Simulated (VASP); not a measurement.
# BN (P6_3mc) in VASP: notebook

BN is run at these levels: PBE; tasks: single point.

All numbers are computed with VASP 6.6.1; they aren't measurements. Logs are shortened: lines on timing, memory, paths and dates and some standing lists are left out, and cuts for length are marked.

## Step 1: The cell of the first run

It takes space group P6_3mc (No. 186, hexagonal). Conventional cell: a = 2.502 Å, b = 2.502 Å, c = 4.403 Å, α = 90.00°, β = 90.00°, γ = 120.00°. Within 1.9 Å of B (site symmetry 3m) lie 4 N at 1.44 to 1.63 Å. Within 1.9 Å of N (site symmetry 3m) lie 4 B at 1.44 to 1.63 Å.

## Step 2: Single point, PBE

INCAR

```
SYSTEM = BN
  ALGO = Normal
  EDIFF = 1E-6
  ENCUT = 600
  GGA = PE
  GGA_COMPAT = .False.
  ISIF = 2
  ISMEAR = 0
  LASPH = .True.
  LCHARG = .True.
  LELF = .True.
  LREAL = .False.
  LVHAR = .True.
  LWAVE = .False.
  NBANDS = 16
  NELM = 120
  PREC = Accurate
  SIGMA = 0.05
```

KPOINTS

```
k-points
0
Gamma
  12 12 6
  0 0 0
```

POSCAR

```
BN
1.0
    2.5023501209      0.0000000000      0.0000000000
   -1.2511750604      2.1670987739      0.0000000000
    0.0000000000      0.0000000000      4.4028850377
B N
2 2
Direct
    0.6666666667      0.3333333333      0.9998064452
    0.3333333333      0.6666666667      0.4998064452
    0.6666666667      0.3333333333      0.6725358813
    0.3333333333      0.6666666667      0.1725358813
```

Potentials or basis: VASP PAW PBE potentials, release 64 (B, N).

Launch:

```console
$ cat potpaw_PBE.64/B/POTCAR potpaw_PBE.64/N/POTCAR > POTCAR
$ mpirun -np 1 vasp_std > vasp.out
```

OUTCAR:

```text
SYSTEM = BN
   EDIFF = 1E-6
   ENCUT = 600
   GGA = PE
   ISIF = 2
   ISMEAR = 0
   LASPH = .True.
   LREAL = .False.
   NELM = 120
   PREC = Accurate

 ion  position               nearest neighbor table
   1  0.667  0.333  1.000-   3 1.44   4 1.63   4 1.63   4 1.63
   2  0.333  0.667  0.500-   4 1.44   3 1.63   3 1.63   3 1.63
   3  0.667  0.333  0.673-   1 1.44   2 1.63   2 1.63   2 1.63
   4  0.333  0.667  0.173-   2 1.44   1 1.63   1 1.63   1 1.63

  LATTYP: Found a hexagonal cell.
 ALAT       =     2.5023501209
 C/A-ratio  =     1.7595000000

  Lattice vectors:

 A1 = (   2.5023501209,   0.0000000000,   0.0000000000)
 A2 = (  -1.2511750604,   2.1670987739,   0.0000000000)
 A3 = (   0.0000000000,   0.0000000000,   4.4028850377)

Analysis of symmetry for initial positions (statically):
=====================================================================
 Subroutine PRICEL returns:
 Original cell was already a primitive cell.

 Routine SETGRP: Setting up the symmetry group for a
 hexagonal supercell.

 Subroutine GETGRP returns: Found 12 space group operations
 (whereof  6 operations were pure point group operations)
 out of a pool of 24 trial point group operations.

The static configuration has the point symmetry C_3v.
 The point group associated with its full space group is C_6v.

Analysis of symmetry for dynamics (positions and initial velocities):
=====================================================================
 Subroutine PRICEL returns:
 Original cell was already a primitive cell.

 Routine SETGRP: Setting up the symmetry group for a
 hexagonal supercell.

 Subroutine GETGRP returns: Found 12 space group operations
 (whereof  6 operations were pure point group operations)
 out of a pool of 24 trial point group operations.

The dynamic configuration has the point symmetry C_3v.
 The point group associated with its full space group is C_6v.

 Subroutine INISYM returns: Found 12 space group operations
 (whereof  6 operations are pure point group operations),
 and found     1 'primitive' translations

----------------------------------------------------------------------------------------

                                     Primitive cell

  volume of cell :      23.8761

  direct lattice vectors                    reciprocal lattice vectors
     2.502350121  0.000000000  0.000000000     0.399624334  0.230723217  0.000000000
    -1.251175060  2.167098774  0.000000000     0.000000000  0.461446433  0.000000000
     0.000000000  0.000000000  4.402885038     0.000000000  0.000000000  0.227123804

  length of vectors
     2.502350121  2.502350121  4.402885038     0.461446433  0.461446433  0.227123804

  position of ions in fractional coordinates (direct lattice)
     0.666666667  0.333333333  0.999806445
     0.333333333  0.666666667  0.499806445
     0.666666667  0.333333333  0.672535881
     0.333333333  0.666666667  0.172535881

  ion indices of the primitive-cell ions
   primitive index   ion index
                 1           1
                 2           2
                 3           3
                 4           4

----------------------------------------------------------------------------------------

 KPOINTS: k-points

Automatic generation of k-mesh.
 Grid dimensions read from file:
 generate k-points for:   12   12    6

 Generating k-lattice:

  Cartesian coordinates                     Fractional coordinates (reciprocal lattice)
     0.033302028  0.019226935  0.000000000     0.083333333  0.000000000  0.000000000
     0.000000000  0.038453869  0.000000000     0.000000000  0.083333333  0.000000000
     0.000000000  0.000000000  0.037853967     0.000000000  0.000000000  0.166666667

  Length of vectors
     0.038453869  0.038453869  0.037853967

  Shift w.r.t. Gamma in fractional coordinates (k-lattice)
     0.000000000  0.000000000  0.000000000

 Subroutine IBZKPT returns following result:
 ===========================================

 Found     76 irreducible k-points:

 Following reciprocal coordinates:
            Coordinates               Weight
  0.000000  0.000000  0.000000      1.000000
  0.083333  0.000000  0.000000      6.000000
  0.166667  0.000000  0.000000      6.000000
  0.250000  0.000000  0.000000      6.000000
  0.333333  0.000000  0.000000      6.000000
  0.416667  0.000000  0.000000      6.000000
[... 16 lines left out ...]
  0.250000  0.000000  0.166667     12.000000
  0.333333  0.000000  0.166667     12.000000
 [... further k-points ...]
   k-points           NKPTS =     76   k-points in BZ     NKDIM =     76   number of bands    NBANDS=     16
   number of dos      NEDOS =    301   number of ions     NIONS =      4
   total plane-waves  NPLWV =  14400
   dimension x,y,z NGX =    20 NGY =   20 NGZ =   36
   dimension x,y,z NGXF=    40 NGYF=   40 NGZF=   72
   ions per type =               2   2
   NGX,Y,Z   is equivalent  to a cutoff of  13.29, 13.29, 13.59 a.u.
   NGXF,Y,Z  is equivalent  to a cutoff of  26.57, 26.57, 27.19 a.u.
 SYSTEM =  BN
   PREC   = accura    normal or accurate (medium, high low for compatibility)
   ISTART =      0    job   : 0-new  1-cont  2-samecut
   ICHARG =      2    charge: 1-file 2-atom 10-const
   ISPIN  =      1    spin polarized calculation?
   LNONCOLLINEAR =      F non collinear calculations
   LSORBIT =      F    spin-orbit coupling
   LASPH  =      T    aspherical Exc in radial PAW
   ENCUT  =  600.0 eV  44.10 Ry    6.64 a.u.   5.00  5.00  8.79*2*pi/ulx,y,z
   NELM   =    120;   NELMIN=  2; NELMDL= -5     # of ELM steps
   EDIFF  = 0.1E-05   stopping-criterion for ELM
   LREAL  =      F    real-space projection
   EDIFFG = 0.1E-04   stopping-criterion for IOM
   NSW    =      0    number of steps for IOM
   IBRION =     -1    ionic relax: 0-MD 1-quasi-New 2-CG
   NFREE  =      0    steps in history (QN), initial steepest desc. (CG)
   ISIF   =      2    stress and relaxation
   ISYM   =      2    0-nonsym 1-usesym 2-fastsym
   POTIM  = 0.5000    time-step for ionic-motion
   TEBEG  =    0.0;   TEEND  =   0.0 temperature during run
   PSTRESS=    0.0 pullay stress
   NELECT =      16.0000    total number of electrons
   NUPDOWN=      -1.0000    fix difference up-down
   EMIN   =  10.00;   EMAX   =-10.00  energy-range for DOS
   EFERMI =   0.00;   METHOD = LEGACY
   ISMEAR =     0;   SIGMA  =   0.05  broadening in eV -4-tet -1-fermi 0-gaus
   EFERMI_NEDOS =   21; number of points for ismear=-14 and -15
   IALGO  =     38    algorithm
   IMIX   =      4    mixing-type and parameters
     AMIX     =   0.40;   BMIX     =  1.00
     AMIX_MAG =   1.60;   BMIX_MAG =  1.00
  volume/ion in A,a.u.               =       5.97        40.28
  Fermi-wavevector in a.u.,A,eV,Ry     =   1.432606  2.707233 27.924055  2.052360
  Thomas-Fermi vector in A             =   2.552215
   LORBIT       =      0    0 simple, 1 ext, 2 COOP (PROOUT), +10 PAW based schemes
   GGA     = PE    functional components
   LHFCALC =     F    Hartree Fock is set to
   AEXX    =    0.0000 exact exchange contribution
   IVDW    =     0    specifies the selected vdW correction
   LEPSILON=     F    determine dielectric tensor
   LRPA    =     F    only Hartree local field effects (RPA)
 non-spin polarized calculation
 Gauss-broadening in eV      SIGMA  =   0.05
  energy-cutoff  :      600.00
  volume of cell :       23.88
 maximum number of plane-waves:       825
 NGX is ok and might be reduce to    20

 number of electron      16.0000000 magnetization

 Free energy of the ion-electron system (eV)
  ---------------------------------------------------
  ext. energy  EPLUGINS =         0.00000000
  ---------------------------------------------------
  free energy    TOTEN  =       -33.57331379 eV

  energy without entropy =      -33.57331379  energy(sigma->0) =      -33.57331379

 E-fermi :   8.8421     XC(G=0): -12.8004

 val. band max:        8.5744950045   @ k =   0.0000   0.0000   0.0000
 cond. band min:      10.2231106179   @ k =   0.3333   0.3333   0.0000
 fundamental gap:      1.6486156134
 Fermi energy:         8.8421270668

 k-point     1 :       0.0000    0.0000    0.0000
  band No.  band energies     occupation
      1     -12.7998      2.00000
      2      -9.2384      2.00000
      3      -4.1093      2.00000
      4       4.7027      2.00000
      5       6.3601      2.00000
      6       6.3601      2.00000
[... 8 lines left out ...]
     15      19.8697      0.00000
     16      22.7855      0.00000

 k-point     2 :       0.0833    0.0000    0.0000
  band No.  band energies     occupation
      1     -12.6407      2.00000
      2      -9.1059      2.00000
      3      -3.9609      2.00000
      4       4.6103      2.00000
      5       5.6318      2.00000
      6       6.0751      2.00000
[... 8 lines left out ...]
     15      20.2346      0.00000
     16      22.6435      0.00000

 k-point     3 :       0.1667    0.0000    0.0000
  band No.  band energies     occupation
      1     -12.1683      2.00000
      2      -8.7233      2.00000
      3      -3.5205      2.00000
      4       3.7701      2.00000
      5       4.4079      2.00000
      6       5.4106      2.00000
[... 8 lines left out ...]
     15      21.1361      0.00000
     16      22.5876      0.00000

 k-point     4 :       0.2500    0.0000    0.0000
  band No.  band energies     occupation
      1     -11.4016      2.00000
      2      -8.1478      2.00000
      3      -2.8075      2.00000
      4       1.6869      2.00000
      5       3.6867      2.00000
      6       4.6686      2.00000
[... 8 lines left out ...]
     15      22.3563      0.00000
     16      22.7465      0.00000
[... 324 lines left out ...]
 k-point    22 :       0.1667    0.0000    0.1667
  band No.  band energies     occupation
      1     -12.0245      2.00000
      2      -9.1599      2.00000
      3      -2.8577      2.00000
      4       3.6265      2.00000
      5       4.1274      2.00000
      6       5.5435      2.00000
[... 8 lines left out ...]
     15      20.7729      0.00000
     16      22.5280      0.00000

 k-point    23 :       0.2500    0.0000    0.1667
  band No.  band energies     occupation
      1     -11.2622      2.00000
      2      -8.5423      2.00000
      3      -2.2346      2.00000
      4       1.8311      2.00000
      5       3.1895      2.00000
      6       4.7828      2.00000
[... 8 lines left out ...]
     15      21.9884      0.00000
     16      22.9079      0.00000

 k-point    24 :       0.3333    0.0000    0.1667
  band No.  band energies     occupation
      1     -10.2562      2.00000
      2      -7.8422      2.00000
      3      -1.6040      2.00000
      4       0.0703      2.00000
      5       1.7761      2.00000
      6       3.7599      2.00000
[... 8 lines left out ...]
     15      22.6031      0.00000
     16      23.5412      0.00000

 [... further k-points ...]
[... 5 lines left out ...]
  --------------------------------------------------------------------------------------
  -------------------------------------------------------------------------------------
  Total        3.3715315      3.3715315     -4.7239547      0.0000000      0.0000000      0.0000000
  in kB      226.2422316    226.2422316   -316.9948305      0.0000000      0.0000000      0.0000000
  external PRESSURE =      45.1632109 kB  Pullay stress =       0.0000000 kB

 VOLUME and BASIS-vectors are now :
 -----------------------------------------------------------------------------
  energy-cutoff  :      600.00
  volume of cell :       23.88
      direct lattice vectors                 reciprocal lattice vectors
     2.502350121  0.000000000  0.000000000     0.399624334  0.230723217  0.000000000
    -1.251175060  2.167098774  0.000000000     0.000000000  0.461446433  0.000000000
     0.000000000  0.000000000  4.402885038     0.000000000  0.000000000  0.227123804

 POSITION                                       TOTAL-FORCE (eV/Angst)
 -----------------------------------------------------------------------------------
      1.25118      0.72237      4.40203        -0.000000     -0.000000      5.654808
     -0.00000      1.44473      2.20059         0.000000      0.000000      5.654808
      1.25118      0.72237      2.96110        -0.000000     -0.000000     -5.654808
     -0.00000      1.44473      0.75966        -0.000000      0.000000     -5.654808
 -----------------------------------------------------------------------------------
    total drift:                               -0.000000     -0.000000      0.000046

  FREE ENERGIE OF THE ION-ELECTRON SYSTEM (eV)
  ---------------------------------------------------
  free  energy   TOTEN  =       -33.5733137926 eV

  energy  without entropy=      -33.5733137926  energy(sigma->0) =      -33.57331379
```

Wall time 31 s (1 thread of Intel Xeon 8481C, shared host); peak memory 0.15 GiB.

What came out:

```yaml
Free_energy: -33.5733 eV
Pressure: 4.5 GPa
Largest_force: 5.655 eV/Å
Band_gap_on_the_k_mesh: 1.65 eV (least direct gap 6.33 eV)
```

Forces on the atoms (eV/Å):
```
B    0.000  0.000  5.655
B    0.000  0.000  5.655
N    0.000  0.000 -5.655
N    0.000  0.000 -5.655
```

Levels at points of the mesh, in eV from the valence-band top:
```tsv
k point	band 5	band 6	band 7	band 8	band 9	band 10	band 11	band 12
(0.00, 0.00, 0.00)	-2.21	-2.21	0.00	0.00	7.28	7.28	7.61	9.78
(0.50, 0.00, 0.00)	-8.47	-6.80	-5.08	-1.88	4.69	6.25	7.10	9.95
(0.00, 0.00, 0.50)	-1.26	-1.26	-1.26	-1.26	9.17	9.17	9.17	9.17
(0.50, 0.00, 0.50)	-5.86	-5.86	-3.80	-3.80	4.77	4.77	9.49	9.49
```

Caveat: the stress differs along the axes, from -32 to 23 GPa; forces of over 1 eV/Å act on the atoms, so gaps and moduli don't describe the material at rest.

## Step 3: Single point, PBE

INCAR

```
  PREC = Accurate
  ENCUT = 600
  EDIFF = 1E-6
  ISMEAR = 0
  SIGMA = 0.05
  LREAL = False
  LASPH = True
  NELM = 120
  ALGO = Normal
  ISIF = 2
  LWAVE = False
  LCHARG = False
  GGA = PE
  NBANDS = 16
  GGA_COMPAT = False
```

KPOINTS

```
Automatic mesh
0
Gamma
  12 12 6
```

Changes to POSCAR since step 2:

```diff
@@ -10,3 +10,3 @@
     0.3333333333      0.6666666667      0.4998064452
-    0.6666666667      0.3333333333      0.6725358813
-    0.3333333333      0.6666666667      0.1725358813
+    0.6666666667      0.3333333333      0.6370291364
+    0.3333333333      0.6666666667      0.1370291364
```

Potentials or basis: VASP PAW PBE potentials, release 64 (B, N).

Launch:

```console
$ cat potpaw_PBE.64/B/POTCAR potpaw_PBE.64/N/POTCAR > POTCAR
$ mpirun -np 1 vasp_std > vasp.out
```

Wall time 40 s (1 thread of Intel Xeon 8481C, shared host); peak memory 0.15 GiB.

Results (log left out):

```yaml
Free_energy: -34.5956 eV
Pressure: -0.4 GPa
Largest_force: 1.191 eV/Å
Band_gap_on_the_k_mesh: 4.12 eV (least direct gap 6.68 eV)
```

Forces in eV/Å, atoms in the order of the input:
```
B    0.000  0.000  1.191
B    0.000  0.000  1.191
N    0.000  0.000 -1.191
N    0.000  0.000 -1.191
```

Stress tensor (GPa, compression positive):
```
 19.84   0.00   0.00
  0.00  19.84   0.00
  0.00   0.00 -40.86
```

Levels at points of the mesh, in eV from the valence-band top:
| k point | band 4 | band 5 | band 6 | band 7 | band 8 | band 9 | band 10 | band 11 | band 12 | band 13 |
| --- | --- | --- | --- | --- | --- | --- | --- | --- | --- | --- |
| (0.00, 0.00, 0.00) | -1.81 | -1.81 | -1.38 | 0.00 | 0.00 | 6.68 | 8.45 | 8.45 | 10.34 | 10.99 |
| (0.50, 0.00, 0.00) | -8.37 | -7.27 | -4.95 | -4.75 | -2.25 | 6.92 | 6.95 | 9.92 | 11.05 | 11.44 |
| (0.00, 0.00, 0.50) | -6.77 | -1.00 | -1.00 | -1.00 | -1.00 | 9.91 | 9.91 | 9.93 | 9.93 | 9.93 |
| (0.50, 0.00, 0.50) | -10.24 | -4.41 | -4.41 | -3.68 | -3.68 | 5.93 | 5.93 | 9.70 | 9.70 | 13.34 |

Caveat: the stress differs along the axes, from -41 to 20 GPa; forces of over 1 eV/Å act on the atoms, so gaps and moduli don't describe the material at rest.
